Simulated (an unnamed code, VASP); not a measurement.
## One calculation of Pd, two programs

INCAR

```
PREC = Accurate ; ENCUT = 500
EDIFF = 1E-6 ; ISMEAR = -1
SIGMA = 0.05 ; LREAL = False
LASPH = True ; NELM = 200
ALGO = Normal ; ISIF = 2
LWAVE = False ; LCHARG = False
ISPIN = 2 ; MAGMOM = 0.176 0.176 0.171 0.171
LORBIT = 11 ; LMAXMIX = 4
GGA = PS ; NBANDS = 32
GGA_COMPAT = False
```

KPOINTS

```
Automatic mesh
0
Gamma
  15 15 4
```

POSCAR

```
Pd
1.0
    2.6175728640      0.0000000000      0.0000000000
   -1.3087864320      2.2668845965      0.0000000000
    0.0000000000      0.0000000000      8.6512058232
Pd
4
Direct
    1.0000000000      1.0000000000      1.0000000000
    1.0000000000      0.0000000000      0.5000000000
    0.3333333333      0.6666666667      0.2500000000
    0.6666666667      0.3333333333      0.7500000000
```

Input for the unnamed code:

```yaml
crystal:
  lattice:
    - [2.617572864, 0.0, 0.0]
    - [-1.308786432, 2.2668845965, 0.0]
    - [0.0, 0.0, 8.6512058232]
  atoms:
    - { symbol: Pd, position: [1.0, 1.0, 1.0], spin: 0.176 }
    - { symbol: Pd, position: [1.0, 0.0, 0.5], spin: 0.176 }
    - { symbol: Pd, position: [0.3333333333, 0.6666666667, 0.25], spin: 0.171 }
    - { symbol: Pd, position: [0.6666666667, 0.3333333333, 0.75], spin: 0.171 }
hamiltonian:
  xc: pbesol
  pseudopotentials:
    kind: paw
    paw:
      Pd: "pseudopotentials/Pd.paw"
basis:
  ecutwfc: 420
  fft_grid_basis: typed
kpoints:
  mp_grid: { grid: [15, 15, 4], shift: [0, 0, 0] }
magnetization:
  spin_polarized: true
scf:
  occupations: { method: fermi_dirac, width: 0.05 }
  lower_state_search: "off"
output:
  stress: true
```

Alike in both runs: task single point; functional PBEsol; k mesh 15 × 15 × 4; occupations fermi-dirac, width 0.05 eV; collinear spin.

|  | VASP | unnamed code |
| --- | --- | --- |
| version | VASP 6.6.1 | unnamed code |
| potentials or method | VASP PAW PBE potentials, release 64 (Pd) | plane waves (420 eV) with PAW, scalar-relativistic |
| plane-wave cutoff (eV) | 500 | 420 |
| valence electrons in the cell | 40 | 72 |

|  | VASP | unnamed code | unnamed code less VASP |
| --- | --- | --- | --- |
| net moment per atom (μB) | 0.00 | 0.00 | 0.000 |

VASP's potentials were made for PBE, not for PBEsol, and the unnamed code warns of the same on its side. VASP's potentials hold 40 valence electrons a cell and the unnamed code's 72, so a difference there can come from the potentials and not from the codes. The unnamed code's warnings: seeded moment not kept.

Run times:

|  | unnamed code | VASP |
| --- | --- | --- |
| wall time | 9.3 s | not given |
| run on | 2 threads | 1 core |
| processor | Intel Xeon 6975P-C (Granite Rapids) | virtual AMD Turin |
| launch command | not recorded | `mpirun -np 1 vasp_std > vasp.out` |

Each run was timed once on a host shared with other jobs, which can slow it. A time includes anything else that the run computed. The unnamed code was a development build. These times show the scale of the cost.
